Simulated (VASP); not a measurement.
# Ag (Fm-3m) in VASP: relaxation of cell and atoms with LDA

Aim: the relaxation of cell and atoms of Ag with LDA.

All numbers are computed with VASP 6.6.1; they aren't measurements. Logs are shortened: lines on timing, memory, paths and dates and some standing lists are left out, and cuts for length are marked.

## 1. The cell of the first run

It takes space group Fm-3m (No. 225, cubic). The conventional cell has a = 4.002 Å, b = 4.002 Å, c = 4.002 Å, α = 90.00°, β = 90.00°, γ = 90.00°. Ag (site symmetry m-3m) has 12 Ag at 2.83 Å within 3.7 Å.

## 2. Relaxation of cell and atoms, LDA

File INCAR:

```
SYSTEM = Ag
PREC = Accurate
ENCUT = 500
EDIFF = 1E-7
ISMEAR = -1
SIGMA = 0.15
LREAL = .FALSE.
LASPH = .TRUE.
NELM = 120
ALGO = Normal
ISIF = 3
LWAVE = .FALSE.
LCHARG = .FALSE.
IBRION = 2
NSW = 80
EDIFFG = -0.001
GGA_COMPAT = .FALSE.
NELMIN = 4
```

File KPOINTS:

```
Automatic mesh
0
G
  20 20 20
  0 0 0
```

File POSCAR:

```
Ag
1.0
    0.0000000000      2.0008585586      2.0008585586
    2.0008585586      0.0000000000      2.0008585586
    2.0008585586      2.0008585586      0.0000000000
Ag
1
Direct
    0.0000000000      0.0000000000      0.0000000000
```

Potentials or basis: VASP PAW LDA potentials, release 64 (Ag).

Command:

```
cat potpaw_LDA.64/Ag/POTCAR > POTCAR
mpirun -np 1 vasp_std > vasp.out
```

OUTCAR:

```text
SYSTEM = Ag
   PREC = Accurate
   ENCUT = 500
   EDIFF = 1E-7
   ISMEAR = -1
   LREAL = .FALSE.
   LASPH = .TRUE.
   NELM = 120
   ISIF = 3
   IBRION = 2
   NSW = 80
   EDIFFG = -0.001
   NELMIN = 4

 ion  position               nearest neighbor table
   1  0.000  0.000  0.000-

  LATTYP: Found a face centered cubic cell.
 ALAT       =     4.0017171172

  Lattice vectors:

 A1 = (   0.0000000000,   2.0008585586,   2.0008585586)
 A2 = (   2.0008585586,   0.0000000000,   2.0008585586)
 A3 = (   2.0008585586,   2.0008585586,   0.0000000000)

Analysis of symmetry for initial positions (statically):
=====================================================================
 Subroutine PRICEL returns:
 Original cell was already a primitive cell.

 Routine SETGRP: Setting up the symmetry group for a
 face centered cubic supercell.

 Subroutine GETGRP returns: Found 48 space group operations
 (whereof 48 operations were pure point group operations)
 out of a pool of 48 trial point group operations.

The static configuration has the point symmetry O_h .

Analysis of symmetry for dynamics (positions and initial velocities):
=====================================================================
 Subroutine PRICEL returns:
 Original cell was already a primitive cell.

 Routine SETGRP: Setting up the symmetry group for a
 face centered cubic supercell.

 Subroutine GETGRP returns: Found 48 space group operations
 (whereof 48 operations were pure point group operations)
 out of a pool of 48 trial point group operations.

The dynamic configuration has the point symmetry O_h .

 Subroutine INISYM returns: Found 48 space group operations
 (whereof 48 operations are pure point group operations),
 and found     1 'primitive' translations

----------------------------------------------------------------------------------------

                                     Primitive cell

  volume of cell :      16.0206

  direct lattice vectors                    reciprocal lattice vectors
     0.000000000  2.000858559  2.000858559    -0.249892726  0.249892726  0.249892726
     2.000858559  0.000000000  2.000858559     0.249892726 -0.249892726  0.249892726
     2.000858559  2.000858559  0.000000000     0.249892726  0.249892726 -0.249892726

  length of vectors
     2.829641310  2.829641310  2.829641310     0.432826898  0.432826898  0.432826898

  position of ions in fractional coordinates (direct lattice)
     0.000000000  0.000000000  0.000000000

  ion indices of the primitive-cell ions
   primitive index   ion index
[... 90 lines left out ...]
   IALGO  =     38    algorithm
   IMIX   =      4    mixing-type and parameters
     AMIX     =   0.40;   BMIX     =  1.00
     AMIX_MAG =   1.60;   BMIX_MAG =  1.00
  volume/ion in A,a.u.               =      16.02       108.11
  Fermi-wavevector in a.u.,A,eV,Ry     =   1.444262  2.729260 28.380296  2.085893
  Thomas-Fermi vector in A             =   2.562577
   LORBIT       =      0    0 simple, 1 ext, 2 COOP (PROOUT), +10 PAW based schemes
   GGA     = CA    functional components
   LHFCALC =     F    Hartree Fock is set to
   AEXX    =    0.0000 exact exchange contribution
   IVDW    =     0    specifies the selected vdW correction
   LEPSILON=     F    determine dielectric tensor
   LRPA    =     F    only Hartree local field effects (RPA)
 conjugate gradient relaxation of ions
 non-spin polarized calculation
  energy-cutoff  :      500.00
  volume of cell :       16.02
 maximum number of plane-waves:       419
 NGX is ok and might be reduce to    24

--------------------------------------- Ionic step        1  -------------------------------------------

 number of electron      11.0000002 magnetization

 Free energy of the ion-electron system (eV)
  ---------------------------------------------------
  ext. energy  EPLUGINS =         0.00000000
  ---------------------------------------------------
  free energy    TOTEN  =        -3.79253007 eV

  energy without entropy =       -3.77500167  energy(sigma->0) =       -3.78376587

------------------------ aborting loop because EDIFF is reached ----------------------------------------

  FORCE on cell =-STRESS in cart. coord.  units (eV):
  Direction    XX          YY          ZZ          XY          YZ          ZX
  --------------------------------------------------------------------------------------
  -------------------------------------------------------------------------------------
  Total        0.0171680      0.0171680      0.0171680      0.0000000      0.0000000     -0.0000000
  in kB        1.7169210      1.7169210      1.7169210      0.0000000      0.0000000     -0.0000000
  external PRESSURE =       1.7169210 kB  Pullay stress =       0.0000000 kB
[... 57 lines left out ...]
--------------------------------------- Ionic step        3  -------------------------------------------

 number of electron      11.0000002 magnetization

 Free energy of the ion-electron system (eV)
  ---------------------------------------------------
  ext. energy  EPLUGINS =         0.00000000
  ---------------------------------------------------
  free energy    TOTEN  =        -3.79254112 eV

  energy without entropy =       -3.77500264  energy(sigma->0) =       -3.78377188

 E-fermi :   9.0586     XC(G=0): -12.9462

 val. band max:        9.0258793348   @ k =   0.5000   0.3500   0.1500
 cond. band min:       9.0667090498   @ k =   0.5000   0.1000   0.0000
 fundamental gap:      0.0408297150
 Fermi energy:         9.0586482516

 k-point     1 :       0.0000    0.0000    0.0000
  band No.  band energies     occupation
      1       0.7471      2.00000
      2       4.0296      2.00000
      3       4.0296      2.00000
      4       4.0296      2.00000
      5       5.2036      2.00000
      6       5.2036      2.00000
      7      25.1702      0.00000
      8      29.0404      0.00000
      9      29.0404      0.00000
[... 265 lines left out ...]
 k-point    24 :      -0.3500    0.0500    0.0000
  band No.  band energies     occupation
      1       2.3864      2.00000
      2       4.0904      2.00000
      3       4.1368      2.00000
      4       5.4861      2.00000
      5       5.6976      2.00000
      6       6.6258      2.00000
      7      16.2016      0.00000
      8      24.8434      0.00000
      9      27.1373      0.00000

 [... further k-points ...]

------------------------ aborting loop because EDIFF is reached ----------------------------------------

  FORCE on cell =-STRESS in cart. coord.  units (eV):
  Direction    XX          YY          ZZ          XY          YZ          ZX
  --------------------------------------------------------------------------------------
  -------------------------------------------------------------------------------------
  Total       -0.0005721     -0.0005721     -0.0005721      0.0000000      0.0000000     -0.0000000
  in kB       -0.0571465     -0.0571465     -0.0571465      0.0000000      0.0000000     -0.0000000
  external PRESSURE =      -0.0571465 kB  Pullay stress =       0.0000000 kB
[... 16 lines left out ...]
  FREE ENERGIE OF THE ION-ELECTRON SYSTEM (eV)
  ---------------------------------------------------
  free  energy   TOTEN  =        -3.7925411206 eV

  energy  without entropy=       -3.7750026423  energy(sigma->0) =       -3.78377188

 reached required accuracy - stopping structural energy minimisation
```

OSZICAR:

```text
N       E                     dE             d eps       ncg     rms          rms(c)
DAV:   1     0.423385332236E+02    0.42339E+02   -0.57040E+03  4736   0.108E+03
DAV:   2    -0.376184906404E+01   -0.46100E+02   -0.43900E+02  4741   0.207E+02
[... 16 lines left out ...]
   2 F= -.37925310E+01 E0= -.37837569E+01  d E =-.947745E-06
       N       E                     dE             d eps       ncg     rms          rms(c)
DAV:   1    -0.379277288955E+01   -0.24188E-03   -0.43699E-03  4681   0.825E-01    0.969E-02
DAV:   2    -0.379254783283E+01    0.22506E-03   -0.10127E-03  4667   0.351E-01    0.311E-02
DAV:   3    -0.379254255834E+01    0.52745E-05   -0.11295E-05  4742   0.341E-02    0.202E-02
DAV:   4    -0.379254111844E+01    0.14399E-05   -0.19868E-06  4859   0.125E-02    0.101E-03
DAV:   5    -0.379254112057E+01   -0.21284E-08   -0.17419E-08  2847   0.149E-03
   3 F= -.37925411E+01 E0= -.37837719E+01  d E =-.110501E-04
```

CONTCAR:

```text
Ag
   1.00000000000000
     0.0000000000000000    2.0016901712364725    2.0016901712364725
     2.0016901712364725    0.0000000000000000    2.0016901712364725
     2.0016901712364725    2.0016901712364725    0.0000000000000000
  Ag
     1
Direct
     0.0000000000000000    0.0000000000000000    0.0000000000000000

  0.00000000E+00  0.00000000E+00  0.00000000E+00
```

Run time: 42 s. Hardware: 1 thread of Intel Xeon 8481C, shared host; peak memory 0.16 GiB.

What came out:

* Free energy: -3.7925 eV
* Relaxed volume: 16.04 Å³/atom
* Relaxed cell: a = 2.831 Å, b = 2.831 Å, c = 2.831 Å, α = 60.00°, β = 60.00°, γ = 60.00°
* Space group after relaxing (to 0.1 Å): Fm-3m (No. 225)
* Energy gained by relaxing: 0.0 meV/atom
* Ionic steps: 3
* Pressure after relaxing: 0.0 GPa
* Band gap on the k mesh: zero (an odd number of electrons rules out a gap without spin polarisation)

Final structure:
```xyz
1
Lattice="0.0000 2.0017 2.0017 2.0017 0.0000 2.0017 2.0017 2.0017 0.0000" Properties=species:S:1:pos:R:3 pbc="T T T"
Ag    0.0000    0.0000    0.0000
```

Levels at points of the mesh, in eV from the Fermi level:
| k point | band 2 | band 3 | band 4 | band 5 | band 6 | band 7 | band 8 | band 9 |
| --- | --- | --- | --- | --- | --- | --- | --- | --- |
| (0.00, 0.00, 0.00) | -5.03 | -5.03 | -5.03 | -3.86 | -3.86 | 16.11 | 19.98 | 19.98 |
| (0.50, 0.00, 0.00) | -5.05 | -5.05 | -2.96 | -2.96 | -0.63 | 3.90 | 15.38 | 18.33 |
| (0.50, 0.50, 0.00) | -6.71 | -2.99 | -2.73 | -2.73 | 1.46 | 7.19 | 10.84 | 10.84 |

The gap in the log of VASP goes by the Fermi energy; the results here count the filled bands.